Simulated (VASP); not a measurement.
InP: single point with PBE

Crystal: InP.

```xyz
2
Lattice="0.0000 2.9541 2.9541 2.9541 0.0000 2.9541 2.9541 2.9541 0.0000" Properties=species:S:1:pos:R:3 pbc="T T T"
In    0.0000    0.0000    0.0000
P     4.4312    4.4312    4.4312
```

```json
{
 "Program": "VASP 6.6.1",
 "Task": "single point",
 "Functional": "PBE",
 "Potentials or basis": "VASP PAW PBE potentials, release 64 (In_d, P)",
 "Cutoff": "500 eV",
 "k mesh": "8 × 8 × 8",
 "Occupations": "fermi-dirac, width 0.01 eV",
 "Spin": "no spin polarisation",
 "Dipole correction": "no",
 "Further INCAR settings": "ALGO = Normal; EDIFF = 1e-06; NBANDS = 16"
}
```

The pressure is 1.6 GPa and the band gap on the k mesh is 0.58 eV.

Levels at points of the mesh, in eV from the valence-band top:
```csv
k point,band 7,band 8,band 9,band 10,band 11,band 12
"(0.00, 0.00, 0.00)",0.00,0.00,0.00,0.58,4.09,4.09
"(0.50, 0.00, 0.00)",-5.60,-0.94,-0.94,1.44,4.81,4.81
"(0.50, 0.50, 0.00)",-5.65,-2.24,-2.24,1.80,2.27,9.06
```

Run time: 18 s on 1 thread of Intel Xeon 8481C, with other jobs on the host, peak memory 0.17 GiB.

Caveat: semilocal functionals underestimate gaps, and a narrow one can read as zero; spin-orbit coupling is left out, which moves the levels of the heavy elements.
